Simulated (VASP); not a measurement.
# Cu (P6_3/mmc) in VASP: relaxation of cell and atoms with LDA

Aim: the relaxation of cell and atoms of Cu with LDA.

All numbers are computed with VASP 6.6.1; they aren't measurements. Logs are shortened: lines on timing, memory, paths and dates and some standing lists are left out, and cuts for length are marked.

## (1) The cell of the first run

The structure is hexagonal, space group P6_3/mmc (No. 194). Conventional cell: a = 2.531 Å, b = 2.531 Å, c = 8.262 Å, α = 90.00°, β = 90.00°, γ = 120.00°. Within 3.3 Å of Cu (site symmetry -3m) lie 12 Cu at 2.53 Å. Within 3.3 Å of Cu (site symmetry -6m2) lie 12 Cu at 2.53 Å.

This isn't the form of Cu at room conditions, which is fcc.

## (2) Relaxation of cell and atoms, LDA

Input file INCAR:

```
PREC     = Accurate       # precision mode
ENCUT    = 820            # plane-wave cutoff, eV
EDIFF    = 1E-7           # SCF threshold, eV
ISMEAR   = 1              # smearing method
SIGMA    = 0.1            # smearing width, eV
LREAL    = F              # projectors in reciprocal space
LASPH    = T              # aspherical terms in the spheres
NELM     = 120            # most SCF steps
ALGO     = Normal         # electronic algorithm
ISIF     = 3              # what is computed and relaxed
LWAVE    = F              # write WAVECAR
LCHARG   = F              # write CHGCAR
GGA      = CA             # functional
IBRION   = 2              # ionic algorithm
NSW      = 50             # ionic steps
EDIFFG   = -0.01          # ionic threshold
GGA_COMPAT= F            
NELMIN   = 4
```

Input file KPOINTS:

```
regular mesh
0
Gamma
  11 11 3
```

Input file POSCAR:

```
Cu
1.0
    2.5307640000      0.0000000000      0.0000000000
   -1.2653820000      2.1917060000      0.0000000000
    0.0000000000      0.0000000000      8.2618150000
Cu
4
Direct
    0.0000000000      0.0000000000      0.0000000000
    0.3333333333      0.6666666667      0.2500000000
    0.0000000000      0.0000000000      0.5000000000
    0.6666666667      0.3333333333      0.7500000000
```

Potentials or basis: VASP PAW LDA potentials, release 64 (Cu_sv_GW).

On the command line:

```bash
$ cat potpaw_LDA.64/Cu_sv_GW/POTCAR > POTCAR
$ mpirun -np 1 vasp_std > vasp.out
```

OUTCAR:

```text
PREC = Accurate
   ENCUT = 820
   EDIFF = 1E-7
   ISMEAR = 1
   LREAL = F
   LASPH = T
   NELM = 120
   ISIF = 3
   GGA = CA
   IBRION = 2
   NSW = 50
   EDIFFG = -0.01
   NELMIN = 4

 ion  position               nearest neighbor table
   1  0.000  0.000  0.000-   2 2.53   4 2.53   4 2.53   2 2.53   4 2.53   2 2.53
   2  0.333  0.667  0.250-   1 2.53   3 2.53   1 2.53   3 2.53   1 2.53   3 2.53
   3  0.000  0.000  0.500-   2 2.53   4 2.53   4 2.53   2 2.53   4 2.53   2 2.53
   4  0.667  0.333  0.750-   1 2.53   3 2.53   1 2.53   3 2.53   1 2.53   3 2.53

  LATTYP: Found a hexagonal cell.
 ALAT       =     2.5307640000
 C/A-ratio  =     3.2645537079

  Lattice vectors:

 A1 = (   2.5307640000,   0.0000000000,   0.0000000000)
 A2 = (  -1.2653820000,   2.1917060000,   0.0000000000)
 A3 = (   0.0000000000,   0.0000000000,   8.2618150000)

Analysis of symmetry for initial positions (statically):
=====================================================================
 Subroutine PRICEL returns:
 Original cell was already a primitive cell.

 Routine SETGRP: Setting up the symmetry group for a
 hexagonal supercell.

 Subroutine GETGRP returns: Found 24 space group operations
 (whereof 12 operations were pure point group operations)
 out of a pool of 24 trial point group operations.

The static configuration has the point symmetry D_3d.
 The point group associated with its full space group is D_6h.

Analysis of symmetry for dynamics (positions and initial velocities):
=====================================================================
 Subroutine PRICEL returns:
 Original cell was already a primitive cell.

 Routine SETGRP: Setting up the symmetry group for a
 hexagonal supercell.

 Subroutine GETGRP returns: Found 24 space group operations
 (whereof 12 operations were pure point group operations)
 out of a pool of 24 trial point group operations.

The dynamic configuration has the point symmetry D_3d.
 The point group associated with its full space group is D_6h.

 Subroutine INISYM returns: Found 24 space group operations
 (whereof 12 operations are pure point group operations),
 and found     1 'primitive' translations

----------------------------------------------------------------------------------------

                                     Primitive cell

  volume of cell :      45.8257

  direct lattice vectors                    reciprocal lattice vectors
     2.530764000  0.000000000  0.000000000     0.395137595  0.228132788  0.000000000
    -1.265382000  2.191706000  0.000000000     0.000000000  0.456265576  0.000000000
     0.000000000  0.000000000  8.261815000     0.000000000  0.000000000  0.121038779

  length of vectors
     2.530764000  2.530764074  8.261815000     0.456265589  0.456265576  0.121038779

  position of ions in fractional coordinates (direct lattice)
     0.000000000  0.000000000  0.000000000
     0.333333333  0.666666667  0.250000000
     0.000000000  0.000000000  0.500000000
     0.666666667  0.333333333  0.750000000

  ion indices of the primitive-cell ions
   primitive index   ion index
                 1           1
                 2           2
                 3           3
                 4           4

----------------------------------------------------------------------------------------

 KPOINTS: regular mesh

Automatic generation of k-mesh.
 Grid dimensions read from file:
 generate k-points for:   11   11    3

 Generating k-lattice:

  Cartesian coordinates                     Fractional coordinates (reciprocal lattice)
     0.035921600  0.020739344  0.000000000     0.090909091  0.000000000  0.000000000
     0.000000000  0.041478689  0.000000000     0.000000000  0.090909091  0.000000000
     0.000000000  0.000000000  0.040346260     0.000000000  0.000000000  0.333333333

  Length of vectors
     0.041478690  0.041478689  0.040346260

  Shift w.r.t. Gamma in fractional coordinates (k-lattice)
     0.000000000  0.000000000  0.000000000

 Subroutine IBZKPT returns following result:
 ===========================================

 Found     32 irreducible k-points:

 Following reciprocal coordinates:
            Coordinates               Weight
  0.000000  0.000000  0.000000      1.000000
  0.090909  0.000000  0.000000      6.000000
  0.181818  0.000000  0.000000      6.000000
  0.272727  0.000000  0.000000      6.000000
  0.363636  0.000000  0.000000      6.000000
  0.454545  0.000000  0.000000      6.000000
[... 16 lines left out ...]
  0.090909  0.090909  0.333333     12.000000
  0.181818  0.090909  0.333333     24.000000
 [... further k-points ...]
   k-points           NKPTS =     32   k-points in BZ     NKDIM =     32   number of bands    NBANDS=     45
   number of dos      NEDOS =    301   number of ions     NIONS =      4
   total plane-waves  NPLWV =  46080
   dimension x,y,z NGX =    24 NGY =   24 NGZ =   80
   dimension x,y,z NGXF=    48 NGYF=   48 NGZF=  160
   ions per type =               4
   NGX,Y,Z   is equivalent  to a cutoff of  15.77, 15.77, 16.10 a.u.
   NGXF,Y,Z  is equivalent  to a cutoff of  31.53, 31.53, 32.20 a.u.
 SYSTEM =  unknown system
   PREC   = accura    normal or accurate (medium, high low for compatibility)
   ISTART =      0    job   : 0-new  1-cont  2-samecut
   ICHARG =      2    charge: 1-file 2-atom 10-const
   ISPIN  =      1    spin polarized calculation?
   LNONCOLLINEAR =      F non collinear calculations
   LSORBIT =      F    spin-orbit coupling
   LASPH  =      T    aspherical Exc in radial PAW
   ENCUT  =  820.0 eV  60.27 Ry    7.76 a.u.   5.91  5.91 19.29*2*pi/ulx,y,z
   NELM   =    120;   NELMIN=  4; NELMDL= -5     # of ELM steps
   EDIFF  = 0.1E-06   stopping-criterion for ELM
   LREAL  =      F    real-space projection
   EDIFFG = -.1E-01   stopping-criterion for IOM
   NSW    =     50    number of steps for IOM
   IBRION =      2    ionic relax: 0-MD 1-quasi-New 2-CG
   NFREE  =      1    steps in history (QN), initial steepest desc. (CG)
   ISIF   =      3    stress and relaxation
   ISYM   =      2    0-nonsym 1-usesym 2-fastsym
   POTIM  = 0.5000    time-step for ionic-motion
   TEBEG  =    0.0;   TEEND  =   0.0 temperature during run
   PSTRESS=    0.0 pullay stress
   NELECT =      76.0000    total number of electrons
   NUPDOWN=      -1.0000    fix difference up-down
   EMIN   =  10.00;   EMAX   =-10.00  energy-range for DOS
   EFERMI =   0.00;   METHOD = LEGACY
   ISMEAR =     1;   SIGMA  =   0.10  broadening in eV -4-tet -1-fermi 0-gaus
   EFERMI_NEDOS =   21; number of points for ismear=-14 and -15
   IALGO  =     38    algorithm
   IMIX   =      4    mixing-type and parameters
     AMIX     =   0.40;   BMIX     =  1.00
     AMIX_MAG =   1.60;   BMIX_MAG =  1.00
  volume/ion in A,a.u.               =      11.46        77.31
  Fermi-wavevector in a.u.,A,eV,Ry     =   1.937803  3.661916 51.090956  3.755079
  Thomas-Fermi vector in A             =   2.968306
   LORBIT       =      0    0 simple, 1 ext, 2 COOP (PROOUT), +10 PAW based schemes
   GGA     = CA    functional components
   LHFCALC =     F    Hartree Fock is set to
   AEXX    =    0.0000 exact exchange contribution
   IVDW    =     0    specifies the selected vdW correction
   LEPSILON=     F    determine dielectric tensor
   LRPA    =     F    only Hartree local field effects (RPA)
 conjugate gradient relaxation of ions
 non-spin polarized calculation
 Methfessel and Paxton  Order N= 1 SIGMA  =   0.10
  energy-cutoff  :      820.00
  volume of cell :       45.83
 maximum number of plane-waves:      2461
 NGX is ok and might be reduce to    24

--------------------------------------- Ionic step        1  -------------------------------------------

 number of electron      76.0000026 magnetization

 Free energy of the ion-electron system (eV)
  ---------------------------------------------------
  ext. energy  EPLUGINS =         0.00000000
  ---------------------------------------------------
  free energy    TOTEN  =       -19.36891610 eV

  energy without entropy =      -19.36918546  energy(sigma->0) =      -19.36900589

------------------------ aborting loop because EDIFF is reached ----------------------------------------

  FORCE on cell =-STRESS in cart. coord.  units (eV):
  Direction    XX          YY          ZZ          XY          YZ          ZX
  --------------------------------------------------------------------------------------
  -------------------------------------------------------------------------------------
  Total       -3.0046273     -3.0046275     -2.5405804      0.0000000     -0.0000000      0.0000000
  in kB     -105.0489650   -105.0489732    -88.8247731      0.0000000     -0.0000000      0.0000000
  external PRESSURE =     -99.6409038 kB  Pullay stress =       0.0000000 kB
[... 137 lines left out ...]
  energy  without entropy=      -19.4479134057  energy(sigma->0) =      -19.44726333

--------------------------------------- Ionic step        5  -------------------------------------------

 number of electron      76.0000001 magnetization

 Free energy of the ion-electron system (eV)
  ---------------------------------------------------
  ext. energy  EPLUGINS =         0.00000000
  ---------------------------------------------------
  free energy    TOTEN  =       -19.44723333 eV

  energy without entropy =      -19.44819990  energy(sigma->0) =      -19.44755552

 E-fermi :   8.3715     XC(G=0): -14.3851

 val. band max:        8.3693200874   @ k =   0.2727   0.1818   0.0000
 cond. band min:       8.4357980047   @ k =   0.2727   0.1818   0.0000
 fundamental gap:      0.0664779173
 Fermi energy:         8.3714576051

 k-point     1 :       0.0000    0.0000    0.0000
  band No.  band energies     occupation
      1    -103.4491      2.00000
      2    -103.4411      2.00000
      3    -103.4344      2.00000
      4    -103.4265      2.00000
      5     -61.4706      2.00000
      6     -61.3965      2.00000
[... 1141 lines left out ...]
     44      21.5145      0.00000
     45      23.2519      0.00000

 [... further k-points ...]

------------------------ aborting loop because EDIFF is reached ----------------------------------------

  FORCE on cell =-STRESS in cart. coord.  units (eV):
  Direction    XX          YY          ZZ          XY          YZ          ZX
  --------------------------------------------------------------------------------------
  -------------------------------------------------------------------------------------
  Total        0.0030837      0.0030837      0.0388795      0.0000000      0.0000000      0.0000000
  in kB        0.1138553      0.1138553      1.4355020      0.0000000      0.0000000      0.0000000
  external PRESSURE =       0.5544042 kB  Pullay stress =       0.0000000 kB
[... 19 lines left out ...]
  FREE ENERGIE OF THE ION-ELECTRON SYSTEM (eV)
  ---------------------------------------------------
  free  energy   TOTEN  =       -19.4472333277 eV

  energy  without entropy=      -19.4481999019  energy(sigma->0) =      -19.44755552

 reached required accuracy - stopping structural energy minimisation
```

Wall time 12 min (1 thread of Intel Xeon Platinum 8259CL at 2.50GHz (Skylake/Cascade Lake), shared host); peak memory 0.24 GiB.

Results:

```
Free energy                           : -19.4472 eV
Relaxed volume                        : 10.85 Å³/atom
Relaxed cell                          : a = 2.480 Å, b = 2.480 Å, c = 8.145 Å, α = 90.00°, β = 90.00°, γ = 120.00°
Space group after relaxing (to 0.1 Å) : P6_3/mmc (No. 194)
Energy gained by relaxing             : 19.6 meV/atom
Ionic steps                           : 5
Pressure after relaxing               : 0.1 GPa
Band gap on the k mesh                : zero (bands 38 and 39 overlap by 4.66 eV)
```

Step by step:
| step | energy change (eV) | largest force (eV/Å) | pressure (GPa) | volume (Å³) |
| --- | --- | --- | --- | --- |
| 1 | 0.0000 | 0.0000 | -9.96 | 45.83 |
| 2 | -0.0041 | 0.0000 | 11.55 | 41.26 |
| 3 | -0.0780 | 0.0000 | -0.15 | 43.44 |
| 4 | -0.0780 | 0.0000 | 0.14 | 43.39 |
| 5 | -0.0783 | 0.0000 | 0.06 | 43.39 |

Final structure:
```
CELL_PARAMETERS angstrom
2.48027 0.00000 0.00000
-1.24014 2.14798 0.00000
0.00000 0.00000 8.14513
ATOMIC_POSITIONS crystal
Cu 0.00000 0.00000 0.00000
Cu 0.33333 0.66667 0.25000
Cu 0.00000 0.00000 0.50000
Cu 0.66667 0.33333 0.75000
```

The gap in the log of VASP goes by the Fermi energy; the results here count the filled bands.